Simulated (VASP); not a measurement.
Wanted: the native input for a VASP 6.6.1 run.

```yaml
Task: single point
Functional: PBE
Potentials_or_basis: VASP PAW PBE potentials, release 64 (Al, Ni)
Cutoff: 520 eV
k_mesh: 6 × 4 × 4
Occupations: gaussian, width 0.2 eV
Spin: no spin polarisation
Dipole_correction: no
Further_INCAR_settings: ALGO = Fast; EDIFF = 1e-06; NBANDS = 37
```

The structure of Al5Ni lies in POSCAR:

```
Al5Ni
1.0
    0.0000000000      0.0000000000      3.9047934466
   -1.9496222394     -5.9045886116      0.0000000000
    7.7984889575      0.0000000000      0.0000000000
Al Ni
10 2
Direct
    0.0000000000      0.6792285003      0.4198071251
    0.0000000000      0.6792285003      0.9198071251
    0.0000000000      0.3207714997      0.0801928749
    0.0000000000      0.3207714997      0.5801928749
    0.5000000000      0.6845261785      0.1711315446
    0.5000000000      0.6845261785      0.6711315446
    0.0000000000      1.0000000000      0.2500000000
    0.0000000000      0.0000000000      0.7500000000
    0.5000000000      0.3154738215      0.3288684554
    0.5000000000      0.3154738215      0.8288684554
    0.5000000000      0.0000000000      0.0000000000
    0.5000000000      0.0000000000      0.5000000000
```

The input as run:

INCAR

```
PREC = Accurate
ENCUT = 520
EDIFF = 1E-6
ISMEAR = 0
SIGMA = 0.2
LREAL = F
LASPH = T
NELM = 80
ALGO = Fast
ISIF = 2
LWAVE = F
LCHARG = F
GGA = PE
NBANDS = 37
```

KPOINTS

```
Automatic mesh
0
Gamma
  6 4 4
```

Potentials or basis: VASP PAW PBE potentials, release 64 (Al, Ni).

Launch:

```console
$ cat potpaw_PBE.64/Al/POTCAR potpaw_PBE.64/Ni/POTCAR > POTCAR
$ mpirun -np 1 vasp_std > vasp.out
```

Results of the run:

```yaml
Pressure: 0.2 GPa
Largest_force: 0.040 eV/Å
Band_gap_on_the_k_mesh: zero (bands 25 and 26 overlap by 2.40 eV)
```

Run time: 12 min on 1 thread of Intel Xeon 8259CL, on a shared host, peak memory 0.41 GiB.
